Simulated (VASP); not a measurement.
Set up this calculation in VASP 6.6.1, as the native input.

- Task: single point
- Functional: PBE
- Potentials or basis: VASP PAW PBE potentials, release 64 (Re)
- Cutoff: 520 eV
- k mesh: 18 × 18 × 10
- Occupations: gaussian, width 0.1 eV
- Spin: no spin polarisation
- Dipole correction: no
- Further INCAR settings: ALGO = Normal; EDIFF = 1e-06; NBANDS = 14

The structure of Re lies in POSCAR:

```
Re
1.0
    2.7748378599      0.0000000000      0.0000000000
   -1.3874189300      2.4030800781      0.0000000000
    0.0000000000      0.0000000000      4.4840788398
Re
2
Direct
    0.3333333333      0.6666666667      0.2500000000
    0.6666666667      0.3333333333      0.7500000000
```

These files were run (other wordings do the same):

INCAR

```
PREC = Accurate
ENCUT = 520
EDIFF = 1E-6
ISMEAR = 0
SIGMA = 0.1
LREAL = False
LASPH = True
NELM = 60
ALGO = Normal
ISIF = 2
LWAVE = False
LCHARG = True
GGA = PE
LELF = True
LVHAR = True
NBANDS = 14
```

KPOINTS

```
Automatic mesh
0
Gamma
  18 18 10
```

Potentials or basis: VASP PAW PBE potentials, release 64 (Re).

Run with:

```sh
$ cat potpaw_PBE.64/Re/POTCAR > POTCAR
$ mpirun -np 1 vasp_std > vasp.out
```

It gave:

The pressure is -0.5 GPa. The band gap on the k mesh is zero (bands 7 and 8 overlap by 3.08 eV).

Caveat: spin-orbit coupling is left out, which moves the levels of the heavy elements.

Run time: 34 s on 1 thread of Intel(R) Xeon(R) 6975P-C (Granite Rapids) (shared host), peak memory 0.21 GiB.
